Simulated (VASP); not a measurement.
A run of VASP 6.6.1 is set up as follows.

INCAR

```
PREC = Accurate ; ENCUT = 520
EDIFF = 1E-6 ; ISMEAR = -1
SIGMA = 0.24 ; LREAL = Auto
LASPH = T ; NELM = 100
ALGO = Normal ; ISIF = 2
LWAVE = F ; LCHARG = T
GGA = PE ; LELF = T
LVHAR = T ; NBANDS = 78
LUSENCCL = F
```

The input KPOINTS:

```
regular mesh
0
Gamma
  4 4 4
```

POSCAR

```
AlO2
1.0
    0.0000000000      2.8865660000      4.4924720000
    9.5947820000      0.0000000000      4.4924720000
    9.5947820000      2.8865660000      0.0000000000
Al O
8 16
Direct
    0.5347395972      0.4551831002      0.6792981210
    0.9596574358      0.0474940835      0.8097114268
    0.4514282459      0.0397489946      0.2960689532
    0.0646268828      0.4688210719      0.1993546094
    0.0179985466      0.9548734045      0.1975863387
    0.4396509154      0.5934773935      0.2674176221
    0.9204466016      0.5029790758      0.8746968318
    0.5900098906      0.9580687619      0.6869399522
    0.8515644347      0.3869296506      0.4101077391
    0.6537843163      0.1311064966      0.0627071826
    0.4138142764      0.3644654769      0.3440758948
    0.0584150754      0.1120033491      0.2023445955
    0.0728809230      0.7576417826      0.1693099710
    0.4516334793      0.6996480423      0.3297448089
    0.3088237991      0.0768436018      0.4512142530
    0.2689441449      0.3782273901      1.0807218596
    0.3730089926      0.9280786937      0.8705447665
    0.1444919020      0.6120848780      0.5867229741
    0.9260690983      0.8353664766      0.8594088711
    0.5776379501      0.6291364049      0.6761355649
    0.4669173452      0.2812453589      0.6725334763
    0.9154164697      0.2355089006      0.7830030364
    0.7033497307      0.5822453715     -0.0492160646
    0.7277444094      1.0103855111      0.4312105565
```

Potentials or basis: VASP PAW PBE potentials, release 64 (Al, O).

Launch:

```sh
$ cat potpaw_PBE.64/Al/POTCAR potpaw_PBE.64/O/POTCAR > POTCAR
$ mpirun -np 1 vasp_std > vasp.out
```

Problem. Estimate the largest force.

Solution. 4.263 eV/Å.

Problem. What does it give for the pressure?

Solution. 4.8 GPa.

Problem. Predict the band gap on the k mesh.

Solution. Zero (bands 60 and 61 overlap by 0.07 eV).

Forces on the atoms (eV/Å):
```
Al   0.974  1.218 -0.649
Al  -3.766 -1.811  0.844
Al  -1.356  1.952 -1.019
Al  -0.233  0.981 -0.183
Al  -1.996  1.405  0.056
Al  -3.016  1.953  0.354
Al  -3.380 -1.002  0.221
Al  -0.218 -0.409  0.356
O   -1.036 -0.307 -0.034
O    1.440 -0.762 -3.501
O    0.040  0.126 -0.463
O   -0.906  0.217  2.755
O    1.997 -0.335 -2.793
O    2.507 -0.972  2.240
O    0.673 -1.026 -1.128
O    1.000 -1.966  0.361
O   -0.647 -0.109 -0.274
O    1.675  0.282 -1.788
O    0.680 -1.187  0.684
O   -1.484 -0.564  2.101
O   -0.389  0.669  0.191
O    3.577  0.222  1.395
O    3.912 -0.456  0.665
O   -0.049  1.883 -0.391
```

Caveat: the stress differs along the axes, from 1 to 8 GPa; forces of over 1 eV/Å act on the atoms, so gaps and moduli don't describe the material at rest.

Run time: the PBE single point behind this (24 atoms in its input) took 9.3 min of wall time on one NVIDIA H100 GPU, with one MPI rank of AMD EPYC 7R13 (Zen 3). The host and GPU were shared with other jobs, which can slow a run.
